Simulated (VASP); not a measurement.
# KF (Fmmm) in VASP: notebook

Runs on KF. Level: PBE. Tasks: single point.

Program: VASP 6.6.1. These are calculated values, not measurements. Logs are shortened: lines on timing, memory, paths and dates and some standing lists are left out, and cuts for length are marked.

## 1. The cell of the first run

Symmetry: Fmmm, No. 69, orthorhombic system. The conventional cell has a = 5.231 Å, b = 5.421 Å, c = 6.031 Å, α = 90.00°, β = 90.00°, γ = 90.00°. K (site symmetry mmm) has 6 F at 2.62 to 3.02 Å within 3.5 Å. F (site symmetry mmm) has 6 K at 2.62 to 3.02 Å within 3.5 Å.

## 2. Single point, PBE (normal strain along x -0.0350, normal strain along z +0.1125)

File INCAR:

```
PREC = Accurate
ENCUT = 520
EDIFF = 1E-6
ISMEAR = 0
SIGMA = 0.05
LREAL = False
LASPH = True
NELM = 100
ALGO = Normal
ISIF = 2
LWAVE = False
LCHARG = False
GGA = PE
NBANDS = 15
```

File KPOINTS:

```
regular mesh
0
Gamma
  8 8 8
```

File POSCAR:

```
KF
1.0
    0.0000000000      2.7105354767      3.0154707178
    2.6156667350      0.0000000000      3.0154707178
    2.6156667350      2.7105354767      0.0000000000
K F
1 1
Direct
    0.0000000000      0.0000000000      0.0000000000
    0.5000000000      0.5000000000      0.5000000000
```

Potentials or basis: VASP PAW PBE potentials, release 64 (K_sv, F).

Started as:

```console
cat potpaw_PBE.64/K_sv/POTCAR potpaw_PBE.64/F/POTCAR > POTCAR
mpirun -np 1 vasp_std > vasp.out
```

OUTCAR:

```text
PREC = Accurate
   ENCUT = 520
   EDIFF = 1E-6
   ISMEAR = 0
   LREAL = False
   LASPH = True
   NELM = 100
   ISIF = 2
   GGA = PE

 ion  position               nearest neighbor table
   1  0.000  0.000  0.000-   2 2.62   2 2.62   2 2.71   2 2.71
   2  0.500  0.500  0.500-   1 2.62   1 2.62   1 2.71   1 2.71

  LATTYP: Found a face centered orthorhombic cell.
 ALAT       =     5.2313334700
 B/A-ratio  =     1.0362694301
 C/A-ratio  =     1.1528497409

  Lattice vectors:

 A1 = (   0.0000000000,   2.7105354767,   3.0154707178)
 A2 = (   2.6156667350,   0.0000000000,   3.0154707178)
 A3 = (   2.6156667350,   2.7105354767,   0.0000000000)

Analysis of symmetry for initial positions (statically):
=====================================================================
 Subroutine PRICEL returns:
 Original cell was already a primitive cell.

 Routine SETGRP: Setting up the symmetry group for a
 face centered orthorhombic supercell.

 Subroutine GETGRP returns: Found  8 space group operations
 (whereof  8 operations were pure point group operations)
 out of a pool of  8 trial point group operations.

The static configuration has the point symmetry D_2h.

Analysis of symmetry for dynamics (positions and initial velocities):
=====================================================================
 Subroutine PRICEL returns:
 Original cell was already a primitive cell.

 Routine SETGRP: Setting up the symmetry group for a
 face centered orthorhombic supercell.

 Subroutine GETGRP returns: Found  8 space group operations
 (whereof  8 operations were pure point group operations)
 out of a pool of  8 trial point group operations.

The dynamic configuration has the point symmetry D_2h.

 Subroutine INISYM returns: Found  8 space group operations
 (whereof  8 operations are pure point group operations),
 and found     1 'primitive' translations

----------------------------------------------------------------------------------------

                                     Primitive cell

  volume of cell :      42.7585

  direct lattice vectors                    reciprocal lattice vectors
     0.000000000  2.710535477  3.015470718    -0.191155851  0.184465396  0.165811592
     2.615666735  0.000000000  3.015470718     0.191155851 -0.184465396  0.165811592
     2.615666735  2.710535477  0.000000000     0.191155851  0.184465396 -0.165811592

  length of vectors
     4.054635153  3.991838689  3.766791080     0.313147770  0.313147770  0.313147770

  position of ions in fractional coordinates (direct lattice)
     0.000000000  0.000000000  0.000000000
     0.500000000  0.500000000  0.500000000

  ion indices of the primitive-cell ions
   primitive index   ion index
                 1           1
                 2           2

----------------------------------------------------------------------------------------

 KPOINTS: regular mesh

Automatic generation of k-mesh.
 Grid dimensions read from file:
 generate k-points for:    8    8    8

 Generating k-lattice:

  Cartesian coordinates                     Fractional coordinates (reciprocal lattice)
    -0.023894481  0.023058174  0.020726449     0.125000000  0.000000000  0.000000000
     0.023894481 -0.023058174  0.020726449     0.000000000  0.125000000  0.000000000
     0.023894481  0.023058174 -0.020726449    -0.000000000 -0.000000000  0.125000000

  Length of vectors
     0.039143471  0.039143471  0.039143471

  Shift w.r.t. Gamma in fractional coordinates (k-lattice)
     0.000000000  0.000000000  0.000000000

 Subroutine IBZKPT returns following result:
 ===========================================

 Found     95 irreducible k-points:

 Following reciprocal coordinates:
            Coordinates               Weight
  0.000000  0.000000  0.000000      1.000000
  0.125000  0.000000 -0.000000      8.000000
  0.250000  0.000000 -0.000000      8.000000
  0.375000  0.000000  0.000000      8.000000
  0.500000  0.000000 -0.000000      4.000000
  0.125000  0.125000  0.000000      2.000000
[... 16 lines left out ...]
  0.250000  0.000000  0.125000      8.000000
  0.375000  0.000000  0.125000      8.000000
 [... further k-points ...]
   k-points           NKPTS =     95   k-points in BZ     NKDIM =     95   number of bands    NBANDS=     15
   number of dos      NEDOS =    301   number of ions     NIONS =      2
   total plane-waves  NPLWV =  25200
   dimension x,y,z NGX =    30 NGY =   30 NGZ =   28
   dimension x,y,z NGXF=    60 NGYF=   60 NGZF=   56
   ions per type =               1   1
   NGX,Y,Z   is equivalent  to a cutoff of  12.30, 12.49, 12.36 a.u.
   NGXF,Y,Z  is equivalent  to a cutoff of  24.60, 24.99, 24.72 a.u.
 SYSTEM =  unknown system
   PREC   = accura    normal or accurate (medium, high low for compatibility)
   ISTART =      0    job   : 0-new  1-cont  2-samecut
   ICHARG =      2    charge: 1-file 2-atom 10-const
   ISPIN  =      1    spin polarized calculation?
   LNONCOLLINEAR =      F non collinear calculations
   LSORBIT =      F    spin-orbit coupling
   LASPH  =      T    aspherical Exc in radial PAW
   ENCUT  =  520.0 eV  38.22 Ry    6.18 a.u.   7.54  7.42  7.00*2*pi/ulx,y,z
   NELM   =    100;   NELMIN=  2; NELMDL= -5     # of ELM steps
   EDIFF  = 0.1E-05   stopping-criterion for ELM
   LREAL  =      F    real-space projection
   EDIFFG = 0.1E-04   stopping-criterion for IOM
   NSW    =      0    number of steps for IOM
   IBRION =     -1    ionic relax: 0-MD 1-quasi-New 2-CG
   NFREE  =      0    steps in history (QN), initial steepest desc. (CG)
   ISIF   =      2    stress and relaxation
   ISYM   =      2    0-nonsym 1-usesym 2-fastsym
   POTIM  = 0.5000    time-step for ionic-motion
   TEBEG  =    0.0;   TEEND  =   0.0 temperature during run
   PSTRESS=    0.0 pullay stress
   NELECT =      16.0000    total number of electrons
   NUPDOWN=      -1.0000    fix difference up-down
   EMIN   =  10.00;   EMAX   =-10.00  energy-range for DOS
   EFERMI =   0.00;   METHOD = LEGACY
   ISMEAR =     0;   SIGMA  =   0.05  broadening in eV -4-tet -1-fermi 0-gaus
   EFERMI_NEDOS =   21; number of points for ismear=-14 and -15
   IALGO  =     38    algorithm
   IMIX   =      4    mixing-type and parameters
     AMIX     =   0.40;   BMIX     =  1.00
     AMIX_MAG =   1.60;   BMIX_MAG =  1.00
  volume/ion in A,a.u.               =      21.38       144.27
  Fermi-wavevector in a.u.,A,eV,Ry     =   1.179706  2.229322 18.935327  1.391707
  Thomas-Fermi vector in A             =   2.316012
   LORBIT       =      0    0 simple, 1 ext, 2 COOP (PROOUT), +10 PAW based schemes
   GGA     = PE    functional components
   LHFCALC =     F    Hartree Fock is set to
   AEXX    =    0.0000 exact exchange contribution
   IVDW    =     0    specifies the selected vdW correction
   LEPSILON=     F    determine dielectric tensor
   LRPA    =     F    only Hartree local field effects (RPA)
 non-spin polarized calculation
 Gauss-broadening in eV      SIGMA  =   0.05
  energy-cutoff  :      520.00
  volume of cell :       42.76
 maximum number of plane-waves:      1164
   NGX = 15   NGY = 15   NGZ = 13

 number of electron      16.0000004 magnetization

 Free energy of the ion-electron system (eV)
  ---------------------------------------------------
  ext. energy  EPLUGINS =         0.00000000
  ---------------------------------------------------
  free energy    TOTEN  =        -8.24624627 eV

  energy without entropy =       -8.24624627  energy(sigma->0) =       -8.24624627

 E-fermi :  -2.7662     XC(G=0):  -7.8804

 val. band max:       -3.0245870364   @ k =   0.0000   0.0000   0.0000
 cond. band min:       2.4746390335   @ k =   0.0000   0.0000   0.0000
 fundamental gap:      5.4992260699
 Fermi energy:        -2.7661577491

 k-point     1 :       0.0000    0.0000    0.0000
  band No.  band energies     occupation
      1     -29.5000      2.00000
      2     -21.6989      2.00000
      3     -12.8801      2.00000
      4     -12.7976      2.00000
      5     -12.7969      2.00000
      6      -3.1422      2.00000
      7      -3.0783      2.00000
      8      -3.0246      2.00000
      9       2.4746      0.00000
     10       6.9193      0.00000
     11       7.4903      0.00000
     12       7.6528      0.00000
     13       8.3630      0.00000
     14       9.4098      0.00000
     15      13.2259      0.00000

 k-point     2 :       0.1250    0.0000   -0.0000
  band No.  band energies     occupation
      1     -29.4913      2.00000
      2     -21.7078      2.00000
      3     -12.8983      2.00000
      4     -12.8166      2.00000
      5     -12.7934      2.00000
      6      -3.2141      2.00000
      7      -3.1473      2.00000
      8      -3.0950      2.00000
      9       2.8592      0.00000
     10       6.9740      0.00000
     11       7.4383      0.00000
     12       7.7598      0.00000
     13       8.5000      0.00000
     14       9.5229      0.00000
     15      13.8823      0.00000

 k-point     3 :       0.2500    0.0000   -0.0000
  band No.  band energies     occupation
      1     -29.4703      2.00000
      2     -21.7291      2.00000
      3     -12.9524      2.00000
      4     -12.8523      2.00000
      5     -12.7839      2.00000
      6      -3.4626      2.00000
      7      -3.2434      2.00000
      8      -3.2226      2.00000
      9       3.8421      0.00000
     10       6.7150      0.00000
     11       7.7401      0.00000
     12       8.2076      0.00000
     13       8.9740      0.00000
     14       9.8478      0.00000
     15      14.2450      0.00000
[... 343 lines left out ...]
 k-point    23 :       0.2500    0.0000    0.1250
  band No.  band energies     occupation
      1     -29.4700      2.00000
      2     -21.7235      2.00000
      3     -12.9257      2.00000
      4     -12.8737      2.00000
      5     -12.8217      2.00000
      6      -3.4730      2.00000
      7      -3.2137      2.00000
      8      -3.1250      2.00000
      9       3.7189      0.00000
     10       6.4960      0.00000
     11       7.8587      0.00000
     12       8.2765      0.00000
     13       8.9697      0.00000
     14       9.6500      0.00000
     15      14.7170      0.00000

 k-point    24 :       0.3750    0.0000    0.1250
  band No.  band energies     occupation
      1     -29.4492      2.00000
      2     -21.7407      2.00000
      3     -12.9936      2.00000
      4     -12.9026      2.00000
      5     -12.8269      2.00000
      6      -3.6155      2.00000
      7      -3.3059      2.00000
      8      -3.2567      2.00000
      9       4.8100      0.00000
     10       6.2959      0.00000
     11       8.2437      0.00000
     12       8.6351      0.00000
     13       9.7097      0.00000
     14      10.0827      0.00000
     15      13.0536      0.00000

 [... further k-points ...]

------------------------ aborting loop because EDIFF is reached ----------------------------------------

  FORCE on cell =-STRESS in cart. coord.  units (eV):
  Direction    XX          YY          ZZ          XY          YZ          ZX
  --------------------------------------------------------------------------------------
  -------------------------------------------------------------------------------------
  Total        0.2981367     -0.1860941     -0.7743605      0.0000000      0.0000000      0.0000000
  in kB       11.1712904     -6.9730131    -29.0155738      0.0000000      0.0000000      0.0000000
  external PRESSURE =      -8.2724321 kB  Pullay stress =       0.0000000 kB

 VOLUME and BASIS-vectors are now :
 -----------------------------------------------------------------------------
  energy-cutoff  :      520.00
  volume of cell :       42.76
      direct lattice vectors                 reciprocal lattice vectors
     0.000000000  2.710535477  3.015470718    -0.191155851  0.184465396  0.165811592
     2.615666735  0.000000000  3.015470718     0.191155851 -0.184465396  0.165811592
     2.615666735  2.710535477  0.000000000     0.191155851  0.184465396 -0.165811592

 POSITION                                       TOTAL-FORCE (eV/Angst)
 -----------------------------------------------------------------------------------
      0.00000      0.00000      0.00000         0.000000      0.000000      0.000000
      2.61567      2.71054      3.01547        -0.000000      0.000000     -0.000000
 -----------------------------------------------------------------------------------
    total drift:                                0.000000      0.000000      0.000000

  FREE ENERGIE OF THE ION-ELECTRON SYSTEM (eV)
  ---------------------------------------------------
  free  energy   TOTEN  =        -8.2462462674 eV

  energy  without entropy=       -8.2462462674  energy(sigma->0) =       -8.24624627
```

It took 86 s on 1 thread of Intel Xeon Platinum 8259CL at 2.50GHz (Skylake/Cascade Lake), shared host; peak memory 0.2 GiB.

Results:

| Item | Value |
| --- | --- |
| Free energy | -8.2462 eV |
| Pressure | -0.8 GPa |
| Band gap on the k mesh | 5.50 eV |

Levels at points of the mesh, in eV from the valence-band top:
```tsv
k point	band 6	band 7	band 8	band 9	band 10	band 11
(0.00, 0.00, 0.00)	-0.12	-0.05	0.00	5.50	9.94	10.51
(0.50, 0.00, 0.00)	-0.76	-0.37	-0.34	8.48	9.70	11.25
(0.50, 0.50, 0.00)	-0.42	-0.10	-0.05	8.33	9.66	10.10
(0.50, 0.00, 0.50)	-0.27	-0.19	-0.07	8.05	9.63	11.07
(0.00, 0.50, 0.50)	-0.20	-0.19	-0.14	7.88	9.75	11.41
```

Caveat: the cell differs from its parent crystal (normal strain along x -0.0350, normal strain along z +0.1125). A k mesh can miss the band edges.

## 3. Single point, PBE (normal strain along x -0.0525, normal strain along z +0.1500)

File INCAR:

```
  PREC = Accurate
  ENCUT = 520
  EDIFF = 1E-6
  ISMEAR = 0
  SIGMA = 0.05
  LREAL = F
  LASPH = T
  NELM = 100
  ALGO = Normal
  ISIF = 2
  LWAVE = F
  LCHARG = F
  GGA = PE
  NBANDS = 15
```

File KPOINTS:

```
Automatic mesh
0
Gamma
  8 8 8
```

File POSCAR:

```
KF
1.0
    0.0000000000      2.7105354767      3.1171157982
    2.5682323642      0.0000000000      3.1171157982
    2.5682323642      2.7105354767      0.0000000000
K F
1 1
Direct
    0.0000000000      0.0000000000      0.0000000000
    0.5000000000      0.5000000000      0.5000000000
```

Potentials or basis: VASP PAW PBE potentials, release 64 (K_sv, F).

Started as:

```console
cat potpaw_PBE.64/K_sv/POTCAR potpaw_PBE.64/F/POTCAR > POTCAR
mpirun -np 1 vasp_std > vasp.out
```

Wall time 59 s (1 thread of Intel Xeon Platinum 8259CL at 2.50GHz (Skylake/Cascade Lake), shared host); peak memory 0.2 GiB.

It converged, with:

- Free energy: -8.2123 eV
- Pressure: -0.4 GPa
- Band gap on the k mesh: 5.37 eV

Stress tensor (GPa, compression positive):
```
 2.34  0.00  0.00
 0.00 -0.68  0.00
 0.00  0.00 -2.96
```

Levels at points of the mesh, in eV from the valence-band top:
```csv
k point,band 5,band 6,band 7,band 8,band 9,band 10,band 11,band 12
"(0.00, 0.00, 0.00)",-9.80,-0.16,-0.09,0.00,5.37,9.80,10.55,10.78
"(0.50, 0.00, 0.00)",-9.74,-0.79,-0.41,-0.37,8.37,9.55,11.14,11.99
"(0.50, 0.50, 0.00)",-9.86,-0.47,-0.13,-0.04,8.39,9.61,9.71,13.04
"(0.50, 0.00, 0.50)",-9.98,-0.30,-0.23,-0.07,8.07,9.53,10.97,12.56
"(0.00, 0.50, 0.50)",-10.02,-0.24,-0.18,-0.17,7.80,9.74,11.48,12.72
```

Caveat: the cell differs from its parent crystal (normal strain along x -0.0525, normal strain along z +0.1500); the stress differs along the axes, from -3 to 2 GPa. A k mesh can miss the band edges.
